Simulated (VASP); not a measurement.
Cr2CuGe2O8: single point with PBEsol

The system is Cr2CuGe2O8.

```
CELL_PARAMETERS angstrom
4.90134 0.00000 0.00000
0.45341 6.48398 0.00000
-1.95305 -1.69685 4.39916
ATOMIC_POSITIONS crystal
Cr 0.23320 0.18550 0.74200
Cr 0.76680 0.81450 0.25800
Cu 0.50000 0.50000 0.50000
Ge 0.86070 0.27850 0.13600
Ge 0.13930 0.72150 0.86400
O 0.18000 0.34200 0.12300
O 0.82000 0.65800 0.87700
O 0.89200 0.11600 0.33900
O 0.10800 0.88400 0.66100
O 0.65000 0.16300 0.75500
O 0.35000 0.83700 0.24500
O 0.74800 0.52700 0.28300
O 0.25200 0.47300 0.71700
```

```json
{"Program": "VASP 6.6.1", "Task": "single point", "Functional": "PBEsol", "Potentials or basis": "VASP PAW PBE potentials, release 64 (Cr_pv, Cu, Ge_d, O)", "Cutoff": "520 eV", "k mesh": "4 × 3 × 4, shifted", "Occupations": "fermi-dirac, width 0.0153 eV", "Spin": "no spin polarisation"}
```

```
Pressure               : 9.5 GPa
Largest force          : 4.550 eV/Å
Band gap on the k mesh : zero (an odd number of electrons rules out a gap without spin polarisation)
```

Forces on the atoms (eV/Å):
```
Cr   0.183  0.238 -0.960
Cr  -0.183 -0.238  0.960
Cu   0.000  0.000  0.000
Ge  -0.261  0.069 -1.373
Ge   0.261 -0.069  1.373
O    4.422 -0.134 -1.063
O   -4.422  0.134  1.063
O   -0.355 -2.723  1.542
O    0.355  2.723 -1.542
O   -2.741 -0.526 -0.788
O    2.741  0.526  0.788
O   -1.849  2.656  1.670
O    1.849 -2.656 -1.670
```

Stress tensor (GPa, compression positive):
```
 9.74  0.21 -0.23
 0.21 11.22 -1.95
-0.23 -1.95  7.54
```

Levels at points of the mesh, in eV from the Fermi level:
| k point | band 51 | band 52 | band 53 | band 54 | band 55 | band 56 | band 57 | band 58 | band 59 | band 60 |
| --- | --- | --- | --- | --- | --- | --- | --- | --- | --- | --- |
| (0.12, 0.17, 0.00) | -1.90 | -1.81 | -0.61 | -0.28 | -0.12 | -0.07 | 0.17 | 0.28 | 0.45 | 0.54 |

Run time: 7 min on 1 thread of Intel(R) Xeon(R) Platinum 8375C CPU @ 2.90GHz (Ice Lake), with other jobs on the host, peak memory 0.37 GiB.

Caveat: the cell stands under pressure; the PAW data sets were made with another functional, which shifts forces and pressure a little; an odd number of electrons without spin polarisation forces a metal; a magnetic or distorted state may lie lower; the run has no spin polarisation; semilocal functionals often make such compounds metallic where correlation or magnetic order opens a gap, which also shifts bond lengths. Spin polarisation is off, so any magnetic state and its effect on volume and gap are missing.
